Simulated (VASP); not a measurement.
# LiAs5 (P6_3/mcm) in VASP: notebook

LiAs5 is run at these levels: PBE; tasks: single point, relaxation of cell and atoms.

Program: VASP 6.6.1. These are calculated values, not measurements. Logs are shortened: lines on timing, memory, paths and dates and some standing lists are left out, and cuts for length are marked.

## Step 1: The cell of the first run

Symmetry: P6_3/mcm, No. 193, hexagonal system. Conventional cell: a = 5.352 Å, b = 5.352 Å, c = 6.316 Å, α = 90.00°, β = 90.00°, γ = 120.00°. Li (site symmetry -3m) has 6 As at 2.16 Å within 2.9 Å. As (site symmetry m2m) has 2 Li at 2.16 Å and 6 As at 2.52 to 2.55 Å within 2.9 Å. Within 3.3 Å of As (site symmetry 32) lie 11 As at 2.52 to 3.16 Å and 3 Li at 3.09 Å.

The cell was generated, and may not be a known phase.

## Step 2: Single point, PBE

INCAR reads:

```
SYSTEM = LiAs5
ALGO = Fast
EDIFF = 1E-6
ENCUT = 520
GGA = PE
ISIF = 2
ISMEAR = 0
LASPH = .True.
LCHARG = .False.
LREAL = .False.
LWAVE = .False.
NBANDS = 40
NELM = 100
PREC = Accurate
SIGMA = 0.1
```

KPOINTS reads:

```
k-points
0
Gamma
  6 6 4
  0 0 0
```

POSCAR reads:

```
LiAs5
1.0
    5.3522004500      0.0000000000      0.0000000000
   -2.6761002300      4.6351415600      0.0000000000
    0.0000000000      0.0000000000      6.3160106500
Li As
2 10
Direct
    0.0000000000      0.0000000000      0.0000000000
    0.0000000000      0.0000000000      0.5000000000
    0.2746158900      0.0000000000      0.2500000000
    0.0000000000      0.2746158900      0.2500000000
    0.7253841100      0.7253841100      0.2500000000
    0.7253841100      0.0000000000      0.7500000000
    0.0000000000      0.7253841100      0.7500000000
    0.2746158900      0.2746158900      0.7500000000
    0.3333333300      0.6666666700      0.0000000000
    0.6666666700      0.3333333300      0.5000000000
    0.6666666700      0.3333333300      0.0000000000
    0.3333333300      0.6666666700      0.5000000000
```

Potentials or basis: VASP PAW PBE potentials, release 64 (Li_sv, As).

Command:

```console
cat potpaw_PBE.64/Li_sv/POTCAR potpaw_PBE.64/As/POTCAR > POTCAR
mpirun -np 1 vasp_std > vasp.out
```

OUTCAR:

```text
SYSTEM = LiAs5
   EDIFF = 1E-6
   ENCUT = 520
   GGA = PE
   ISIF = 2
   ISMEAR = 0
   LASPH = .True.
   LREAL = .False.
   NELM = 100
   PREC = Accurate

 ion  position               nearest neighbor table
   1  0.000  0.000  0.000-   3 2.16   6 2.16   5 2.16   8 2.16   7 2.16   4 2.16
   2  0.000  0.000  0.500-   3 2.16   6 2.16   5 2.16   8 2.16   7 2.16   4 2.16
   3  0.275  0.000  0.250-   1 2.16   2 2.16   9 2.52  12 2.52  11 2.52  10 2.52   5 2.55   4 2.55

   4  0.000  0.275  0.250-   1 2.16   2 2.16  10 2.52  11 2.52   9 2.52  12 2.52   3 2.55   5 2.55

   5  0.725  0.725  0.250-   1 2.16   2 2.16   9 2.52  12 2.52  11 2.52  10 2.52   3 2.55   4 2.55

   6  0.725  0.000  0.750-   1 2.16   2 2.16  10 2.52  11 2.52   9 2.52  12 2.52   8 2.55   7 2.55

   7  0.000  0.725  0.750-   1 2.16   2 2.16   9 2.52  12 2.52  11 2.52  10 2.52   6 2.55   8 2.55

   8  0.275  0.275  0.750-   1 2.16   2 2.16  10 2.52  11 2.52   9 2.52  12 2.52   6 2.55   7 2.55

   9  0.333  0.667  0.000-   7 2.52   3 2.52   6 2.52   4 2.52   5 2.52   8 2.52
  10  0.667  0.333  0.500-   4 2.52   6 2.52   3 2.52   7 2.52   8 2.52   5 2.52
  11  0.667  0.333  0.000-   4 2.52   6 2.52   3 2.52   7 2.52   8 2.52   5 2.52
  12  0.333  0.667  0.500-   7 2.52   3 2.52   6 2.52   4 2.52   5 2.52   8 2.52

  LATTYP: Found a hexagonal cell.
 ALAT       =     5.3522004500
 C/A-ratio  =     1.1800773736

  Lattice vectors:

 A1 = (   5.3522004500,   0.0000000000,   0.0000000000)
 A2 = (  -2.6761002300,   4.6351415600,   0.0000000000)
 A3 = (   0.0000000000,   0.0000000000,   6.3160106500)

Analysis of symmetry for initial positions (statically):
=====================================================================
 Subroutine PRICEL returns:
 Original cell was already a primitive cell.

 Routine SETGRP: Setting up the symmetry group for a
 hexagonal supercell.

 Subroutine GETGRP returns: Found 24 space group operations
 (whereof 12 operations were pure point group operations)
 out of a pool of 24 trial point group operations.

The static configuration has the point symmetry D_3d.
 The point group associated with its full space group is D_6h.

Analysis of symmetry for dynamics (positions and initial velocities):
=====================================================================
 Subroutine PRICEL returns:
 Original cell was already a primitive cell.

 Routine SETGRP: Setting up the symmetry group for a
 hexagonal supercell.

 Subroutine GETGRP returns: Found 24 space group operations
 (whereof 12 operations were pure point group operations)
 out of a pool of 24 trial point group operations.

The dynamic configuration has the point symmetry D_3d.
 The point group associated with its full space group is D_6h.

 Subroutine INISYM returns: Found 24 space group operations
 (whereof 12 operations are pure point group operations),
 and found     1 'primitive' translations

----------------------------------------------------------------------------------------

                                     Primitive cell

  volume of cell :     156.6889

  direct lattice vectors                    reciprocal lattice vectors
     5.352200450  0.000000000  0.000000000     0.186839041  0.107871571  0.000000000
    -2.676100230  4.635141560  0.000000000     0.000000000  0.215743141  0.000000000
     0.000000000  0.000000000  6.316010650     0.000000000  0.000000000  0.158327789

  length of vectors
     5.352200450  5.352200456  6.316010650     0.215743141  0.215743141  0.158327789

  position of ions in fractional coordinates (direct lattice)
     0.000000000  0.000000000  0.000000000
     0.000000000  0.000000000  0.500000000
     0.274615890  0.000000000  0.250000000
     0.000000000  0.274615890  0.250000000
     0.725384110  0.725384110  0.250000000
     0.725384110  0.000000000  0.750000000
     0.000000000  0.725384110  0.750000000
     0.274615890  0.274615890  0.750000000
     0.333333330  0.666666670  0.000000000
     0.666666670  0.333333330  0.500000000
     0.666666670  0.333333330  0.000000000
     0.333333330  0.666666670  0.500000000

  ion indices of the primitive-cell ions
   primitive index   ion index
                 1           1
                 2           2
                 3           3
                 4           4
                 5           5
                 6           6
                 7           7
                 8           8
                 9           9
                10          10
                11          11
                12          12

----------------------------------------------------------------------------------------

 KPOINTS: k-points

Automatic generation of k-mesh.
 Grid dimensions read from file:
 generate k-points for:    6    6    4

 Generating k-lattice:

  Cartesian coordinates                     Fractional coordinates (reciprocal lattice)
     0.031139840  0.017978595  0.000000000     0.166666667  0.000000000  0.000000000
     0.000000000  0.035957190  0.000000000     0.000000000  0.166666667  0.000000000
     0.000000000  0.000000000  0.039581947     0.000000000  0.000000000  0.250000000

  Length of vectors
     0.035957190  0.035957190  0.039581947

  Shift w.r.t. Gamma in fractional coordinates (k-lattice)
     0.000000000  0.000000000  0.000000000

 Subroutine IBZKPT returns following result:
 ===========================================

 Found     21 irreducible k-points:

 Following reciprocal coordinates:
            Coordinates               Weight
  0.000000  0.000000  0.000000      1.000000
  0.166667  0.000000  0.000000      6.000000
  0.333333  0.000000  0.000000      6.000000
  0.500000  0.000000  0.000000      3.000000
  0.166667  0.166667  0.000000      6.000000
  0.333333  0.166667  0.000000     12.000000
[... 13 lines left out ...]
  0.333333  0.166667  0.500000     12.000000
  0.333333  0.333333  0.500000      2.000000
   k-points           NKPTS =     21   k-points in BZ     NKDIM =     21   number of bands    NBANDS=     40
   number of dos      NEDOS =    301   number of ions     NIONS =     12
   total plane-waves  NPLWV =  76800
   dimension x,y,z NGX =    40 NGY =   40 NGZ =   48
   dimension x,y,z NGXF=    80 NGYF=   80 NGZF=   96
   ions per type =               2  10
   NGX,Y,Z   is equivalent  to a cutoff of  12.42, 12.42, 12.63 a.u.
   NGXF,Y,Z  is equivalent  to a cutoff of  24.85, 24.85, 25.27 a.u.
 SYSTEM =  LiAs5
   PREC   = accura    normal or accurate (medium, high low for compatibility)
   ISTART =      0    job   : 0-new  1-cont  2-samecut
   ICHARG =      2    charge: 1-file 2-atom 10-const
   ISPIN  =      1    spin polarized calculation?
   LNONCOLLINEAR =      F non collinear calculations
   LSORBIT =      F    spin-orbit coupling
   LASPH  =      T    aspherical Exc in radial PAW
   ENCUT  =  520.0 eV  38.22 Ry    6.18 a.u.   9.95  9.95 11.74*2*pi/ulx,y,z
   NELM   =    100;   NELMIN=  2; NELMDL= -5     # of ELM steps
   EDIFF  = 0.1E-05   stopping-criterion for ELM
   LREAL  =      F    real-space projection
   EDIFFG = 0.1E-04   stopping-criterion for IOM
   NSW    =      0    number of steps for IOM
   IBRION =     -1    ionic relax: 0-MD 1-quasi-New 2-CG
   NFREE  =      0    steps in history (QN), initial steepest desc. (CG)
   ISIF   =      2    stress and relaxation
   ISYM   =      2    0-nonsym 1-usesym 2-fastsym
   POTIM  = 0.5000    time-step for ionic-motion
   TEBEG  =    0.0;   TEEND  =   0.0 temperature during run
   PSTRESS=    0.0 pullay stress
   NELECT =      56.0000    total number of electrons
   NUPDOWN=      -1.0000    fix difference up-down
   EMIN   =  10.00;   EMAX   =-10.00  energy-range for DOS
   EFERMI =   0.00;   METHOD = LEGACY
   ISMEAR =     0;   SIGMA  =   0.10  broadening in eV -4-tet -1-fermi 0-gaus
   EFERMI_NEDOS =   21; number of points for ismear=-14 and -15
   IALGO  =     68    algorithm
   IMIX   =      4    mixing-type and parameters
     AMIX     =   0.40;   BMIX     =  1.00
     AMIX_MAG =   1.60;   BMIX_MAG =  1.00
  volume/ion in A,a.u.               =      13.06        88.12
  Fermi-wavevector in a.u.,A,eV,Ry     =   1.161782  2.195450 18.364303  1.349738
  Thomas-Fermi vector in A             =   2.298351
   LORBIT       =      0    0 simple, 1 ext, 2 COOP (PROOUT), +10 PAW based schemes
   GGA     = PE    functional components
   LHFCALC =     F    Hartree Fock is set to
   AEXX    =    0.0000 exact exchange contribution
   IVDW    =     0    specifies the selected vdW correction
   LEPSILON=     F    determine dielectric tensor
   LRPA    =     F    only Hartree local field effects (RPA)
 non-spin polarized calculation
 RMM-DIIS sequential band-by-band and
 Gauss-broadening in eV      SIGMA  =   0.10
  energy-cutoff  :      520.00
  volume of cell :      156.69
 maximum number of plane-waves:      4233
 NGX is ok and might be reduce to    40

 number of electron      56.0000002 magnetization

 Free energy of the ion-electron system (eV)
  ---------------------------------------------------
  ext. energy  EPLUGINS =         0.00000000
  ---------------------------------------------------
  free energy    TOTEN  =       -38.37565734 eV

  energy without entropy =      -38.34904385  energy(sigma->0) =      -38.36235059

 E-fermi :   9.8582     XC(G=0): -11.8200

 val. band max:        9.8411562664   @ k =   0.3333   0.0000   0.0000
 cond. band min:       9.8594923701   @ k =   0.3333   0.1667   0.5000
 fundamental gap:      0.0183361037
 Fermi energy:         9.8581922211

 k-point     1 :       0.0000    0.0000    0.0000
  band No.  band energies     occupation
      1     -36.9791      2.00000
      2     -36.9648      2.00000
      3      -7.8658      2.00000
      4      -5.1832      2.00000
      5      -3.8677      2.00000
      6      -2.5692      2.00000
[... 32 lines left out ...]
     39      14.1252      0.00000
[... 859 lines left out ...]
     39      14.9610      0.00000
     40      15.2333      0.00000

------------------------ aborting loop because EDIFF is reached ----------------------------------------

  FORCE on cell =-STRESS in cart. coord.  units (eV):
  Direction    XX          YY          ZZ          XY          YZ          ZX
  --------------------------------------------------------------------------------------
  -------------------------------------------------------------------------------------
  Total       58.5306789     58.5306790     55.6910085     -0.0000001      0.0000000     -0.0000000
  in kB      598.4886485    598.4886495    569.4524146     -0.0000006      0.0000000     -0.0000000
  external PRESSURE =     588.8099042 kB  Pullay stress =       0.0000000 kB

 VOLUME and BASIS-vectors are now :
 -----------------------------------------------------------------------------
  energy-cutoff  :      520.00
  volume of cell :      156.69
      direct lattice vectors                 reciprocal lattice vectors
     5.352200450  0.000000000  0.000000000     0.186839041  0.107871571  0.000000000
    -2.676100230  4.635141560  0.000000000     0.000000000  0.215743141  0.000000000
     0.000000000  0.000000000  6.316010650     0.000000000  0.000000000  0.158327789

 POSITION                                       TOTAL-FORCE (eV/Angst)
 -----------------------------------------------------------------------------------
      0.00000      0.00000      0.00000        -0.000000      0.000000      0.000000
      0.00000      0.00000      3.15801        -0.000000      0.000000      0.000000
      1.46980      0.00000      1.57900         2.644256      0.000000     -0.000000
     -0.73490      1.27288      1.57900        -1.322128      2.289993     -0.000000
      1.94120      3.36226      1.57900        -1.322128     -2.289993      0.000000
      3.88240      0.00000      4.73701        -2.644256      0.000000      0.000000
     -1.94120      3.36226      4.73701         1.322128     -2.289993      0.000000
      0.73490      1.27288      4.73701         1.322128      2.289993     -0.000000
     -0.00000      3.09009      0.00000         0.000000      0.000000     -0.000000
      2.67610      1.54505      3.15801        -0.000000      0.000000      0.000000
      2.67610      1.54505      0.00000        -0.000000      0.000000      0.000000
     -0.00000      3.09009      3.15801         0.000000      0.000000     -0.000000
 -----------------------------------------------------------------------------------
    total drift:                                0.000000      0.000000      0.000000

  FREE ENERGIE OF THE ION-ELECTRON SYSTEM (eV)
  ---------------------------------------------------
  free  energy   TOTEN  =       -38.3756573437 eV

  energy  without entropy=      -38.3490438453  energy(sigma->0) =      -38.36235059
```

Run time: 3.5 min. Hardware: 1 thread of Oxide Virtual Turin-like, shared host; peak memory 0.28 GiB.

What came out:

- Free energy: -38.3757 eV
- Largest force: 2.644 eV/Å
- Band gap on the k mesh: zero (bands 28 and 29 overlap by 2.28 eV)

Forces on the atoms (eV/Å):
```
Li   0.000  0.000  0.000
Li   0.000  0.000  0.000
As   2.644  0.000  0.000
As  -1.322  2.290  0.000
As  -1.322 -2.290  0.000
As  -2.644  0.000  0.000
As   1.322 -2.290  0.000
As   1.322  2.290  0.000
As   0.000  0.000  0.000
As   0.000  0.000  0.000
As   0.000  0.000  0.000
As   0.000  0.000  0.000
```

Levels at points of the mesh, in eV from the Fermi level:
| k point | band 25 | band 26 | band 27 | band 28 | band 29 | band 30 | band 31 | band 32 |
| --- | --- | --- | --- | --- | --- | --- | --- | --- |
| (0.00, 0.00, 0.00) | -0.70 | 0.75 | 0.75 | 1.17 | 2.50 | 2.50 | 2.57 | 3.39 |
| (0.50, 0.00, 0.00) | -1.51 | -1.38 | -0.61 | -0.45 | -0.30 | 0.62 | 0.78 | 1.23 |
| (0.00, 0.00, 0.50) | -1.09 | -1.09 | -0.59 | -0.59 | -0.59 | -0.59 | 1.97 | 1.97 |
| (0.50, 0.00, 0.50) | -2.09 | -2.09 | -1.35 | -1.35 | 1.36 | 1.36 | 1.60 | 1.60 |

Caveat: the cutoff is under 1.25 times the usual one of these potentials, so pressure, stress and relaxed cells hold a basis-set (Pulay) error; forces of over 1 eV/Å act on the atoms, so gaps and moduli don't describe the material at rest.

[end of part 1 of 2]
